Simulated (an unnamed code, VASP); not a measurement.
## Ge2Sb2Te5 in VASP and in the unnamed code

```
Ge Sb Te
1.0
     4.26682    0.00000    0.00000
    -2.13341    3.69517    0.00000
     0.00000    0.00000   17.61920
Ge Sb Te
2 2 5
Direct
  0.33333 0.66667 0.90232
  0.66667 0.33333 0.09768
  0.00000 0.00000 0.69186
  0.00000 0.00000 0.30814
  0.00000 0.00000 0.00000
  0.66667 0.33333 0.80700
  0.33333 0.66667 0.19300
  0.33333 0.66667 0.59539
  0.66667 0.33333 0.40461
```

Alike in both runs: functional r2SCAN; k mesh 9 × 9 × 2; occupations gaussian, width 0.01 eV; no spin polarisation.

The unnamed code relaxed the structure, and its values are those at the end. VASP's run is a single point on that final structure, the one shown.

|  | VASP | unnamed code |
| --- | --- | --- |
| version | VASP 6.6.1 | unnamed code |
| potentials or method | VASP PAW PBE potentials, release 64 (Ge_d, Sb, Te) | scalar-relativistic, plane waves, PAW |
| plane-wave cutoff (eV) | 520 | 500 |
| valence electrons in the cell | 68 | 138 |

|  | VASP | unnamed code | unnamed code less VASP |
| --- | --- | --- | --- |
| gap on the k mesh at the Fermi level (eV) | 0.57 | 0.56 | -0.008 |
| least direct gap on the mesh (eV) | 0.57 | 0.56 | -0.008 |
| pressure (GPa) | 0.0 | 0.0 | +0.02 |
| rms of the force components (eV/Å) | 0.010 | 0.001 | -0.0092 |

VASP's potentials were made for PBE, not for r2SCAN. With one functional, cell and mesh, what is left measures potentials, basis and numerics. VASP's potentials hold 68 valence electrons a cell and the unnamed code's 138, so a difference there can come from the potentials and not from the codes.

Neither program's run includes spin-orbit coupling.

Run times:

|  | VASP | unnamed code |
| --- | --- | --- |
| wall time | not given | 127 s |
| run on | 1 core | 4 threads |
| processor | virtual AMD Turin | Arm Neoverse V1 |
| launch command | `mpirun -np 1 vasp_std > vasp.out` | `dft run input.yaml --threads 4 --pin off --max-ram 10240MiB --backend cpu --events-out ev --progress --plain --runs-dir out` |

Each time is that of a single run on a host shared with other jobs, which can slow it. The unnamed code's time covers its whole relaxation, of 6 steps. The unnamed code was a development build.
